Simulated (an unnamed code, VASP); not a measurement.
**One calculation of CsEu, two programs**

```
CELL_PARAMETERS angstrom
4.46442 0.00000 0.00000
-2.23221 3.86630 0.00000
0.00000 0.00000 8.00863
ATOMIC_POSITIONS crystal
Eu 0.66667 0.33333 0.00000
Cs 0.00000 0.00000 0.50000
```

Alike in both runs: task single point; functional PBE; k mesh 6 × 6 × 3; occupations fermi-dirac, width 0.05 eV; collinear spin; fixed moment 7 μB.

```csv
,VASP,unnamed code
version,VASP 6.6.1,unnamed code
potentials or method,"VASP PAW PBE potentials, release 64 (Eu, Cs_sv)",unnamed-code PAW
plane-wave cutoff (eV),520,420
valence electrons in the cell,26,26
```

VASP gave:

| Item | Value |
| --- | --- |
| pressure (GPa) | -0.1 |
| traceless stress, the component that is largest in VASP (GPa) | 0.13 |
| net moment per atom (μB) | 3.50 |
| size of the moment on the site where the two differ most (μB) | 6.71 |

Estimate the unnamed code's values.

pressure (GPa): -0.1; traceless stress, the component that is largest in VASP (GPa): 0.11; net moment per atom (μB): 3.50; size of the moment on the site where the two differ most (μB): 7.04.

Site moments also hang on the region over which each program counts them.

Spin-orbit coupling is off throughout.

Cost of the runs:

- unnamed code: 11 s of wall time on 2 threads of an Intel Xeon Platinum 8375C (Ice Lake), started by `dft run input.yaml --threads 2 --pin off --max-ram 5632MiB --backend cpu --events-out ev --progress --plain --runs-dir out`.

Each time is that of a single run on a host shared with other jobs, which can slow it. A run may also have computed things that aren't shown. The unnamed code was a development build. These times show the scale of the cost.
